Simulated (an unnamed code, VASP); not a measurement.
## Cd3HgS4 in VASP and in the unnamed code

```
CELL_PARAMETERS angstrom
-2.97151 2.97151 5.94349
2.97151 -2.97151 5.94349
2.97151 2.97151 -5.94349
ATOMIC_POSITIONS crystal
Cd 0.00000 0.00000 0.00000
Cd 0.25000 0.75000 0.50000
Cd 0.75000 0.25000 0.50000
Hg 0.50000 0.50000 0.00000
S 0.87827 0.87827 0.50433
S 0.37394 0.37394 0.49567
S 0.12173 0.62606 0.00000
S 0.62606 0.12173 0.00000
```

Alike in both runs: functional PBE; k mesh 4 × 4 × 4; occupations gaussian, width 0.1 eV; no spin polarisation.

The unnamed code relaxed the structure, and its values are those at the end. VASP's run is a single point on that final structure, the one shown.

|  | VASP | unnamed code |
| --- | --- | --- |
| version | VASP 6.6.1 | unnamed code |
| potentials or method | VASP PAW PBE potentials, release 64 (Cd, Hg, S) | scalar-relativistic, plane waves, PAW |
| plane-wave cutoff (eV) | 520 | 420 |
| valence electrons in the cell | 72 | 104 |

VASP gave:

```
gap on the k mesh at the Fermi level (eV) : 0.63
least direct gap on the mesh (eV)         : 0.63
pressure (GPa)                            : 0.3
rms of the force components (eV/Å)        : 0.006
```

Question: What did the unnamed code give for the same quantities?

Answer: gap on the k mesh at the Fermi level (eV): 0.62; least direct gap on the mesh (eV): 0.62; pressure (GPa): 0.0; rms of the force components (eV/Å): 0.006.

VASP's potentials hold 72 valence electrons a cell and the unnamed code's 104, so a difference there can come from the potentials and not from the codes.

Neither program's run includes spin-orbit coupling.

Run times:

|  | VASP | unnamed code |
| --- | --- | --- |
| wall time | not given | 43 s |
| run on | 1 core | 1 thread |
| processor | AMD EPYC 9R45 (Zen 5) | Arm Neoverse V2 |
| launch command | `mpirun -np 1 vasp_std > vasp.out` | `dft run input.yaml --threads 1 --pin off --max-ram 2560MiB --backend cpu --events-out ev --progress --plain --runs-dir out` |

Each time is that of a single run on a host shared with other jobs, which can slow it. The unnamed code's time covers its whole relaxation, of 3 steps. The unnamed code was a development build.
